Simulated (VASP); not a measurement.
PtS2:

```
Pt S
1.0
     3.54320    0.00000    0.00000
    -1.77160    3.06850    0.00000
     0.00000    0.00000    5.03880
Pt S
1 2
Direct
  0.00000 0.00000 0.00000
  0.33333 0.66667 0.25000
  0.66667 0.33333 0.75000
```

Program: VASP 6.6.1. Alike in all runs: task single point; level PBEsol; potentials or basis VASP PAW PBE potentials, release 64 (Pt, S); cell as given; k mesh 6 × 6 × 4; cutoff (eV) 500; smearing gaussian 0.05 eV.

Task: Order these runs on this cell by their pressure, lowest first.
A. spin collinear; fixed moment (μB) 1.0
B. spin collinear, zero start; fixed moment (μB) 0.0
C. spin collinear; fixed moment (μB) 4.0
D. spin collinear; fixed moment (μB) 2.0

Result: B (-3.1 GPa), A (-0.9 GPa), D (2.9 GPa), C (16.3 GPa).

Caveats: the PAW data sets were made with another functional, which shifts forces and pressure a little; the total moment is fixed, so each spin has its own Fermi level and the state may be an excited one (at least some runs); the cell stands under pressure (at least some runs); the cell stands under tension (at least some runs); the total moment is fixed, so each spin has its own Fermi level (at least some runs).

Run times: 4 timed runs behind this (PBEsol single point; inputs of 3 atoms) took 37 to 58 s of wall time each, on one MPI rank of Intel Xeon 8481C. Launch command: `mpirun -np 1 vasp_std > vasp.out`. The hosts were shared, so the times are rough.
